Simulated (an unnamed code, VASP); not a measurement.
Sr2TeS in VASP and in the unnamed code

```xyz
4
Lattice="4.5334 0.0000 0.0000 0.0000 4.5334 0.0000 0.0000 0.0000 6.4137" Properties=species:S:1:pos:R:3 pbc="T T T"
S     0.0000    0.0000    0.0000
Sr    0.0000    0.0000    3.2069
Sr    2.2667    2.2667    0.0000
Te    2.2667    2.2667    3.2069
```

Alike in both runs: task single point; functional r2SCAN; k mesh 6 × 6 × 4; no spin polarisation.

```csv
,VASP,unnamed code
version,VASP 6.6.1,unnamed code
potentials or method,"VASP PAW PBE potentials, release 64 (S, Sr_sv, Te)","plane waves, PAW"
plane-wave cutoff (eV),550,500
occupations,"gaussian, width 0.01 eV",fixed
valence electrons in the cell,32,42
```

VASP gave:

- gap on the k mesh at the Fermi level (eV): 2.35

Q: Which values does the unnamed code return?

A: gap on the k mesh at the Fermi level (eV): 2.38.

VASP's potentials were made for PBE, not for r2SCAN. VASP's potentials hold 32 valence electrons a cell and the unnamed code's 42, so a difference there can come from the potentials and not from the codes.

Spin-orbit coupling is off throughout.

Run times:

|  | VASP | unnamed code |
| --- | --- | --- |
| wall time | not given | 125 s |
| run on | 1 core | 4 threads |
| processor | Intel Xeon 8259CL | Arm Neoverse N1 |
| launch command | `mpirun -np 1 vasp_std > vasp.out` | `dft run input.yaml --threads 4 --pin off --max-ram 3686MiB --backend cpu --events-out ev --progress --plain --runs-dir out` |

Each run was timed once on a host shared with other jobs, which can slow it. A run may also have computed things that aren't shown. The unnamed code was a development build. These times show the scale of the cost.
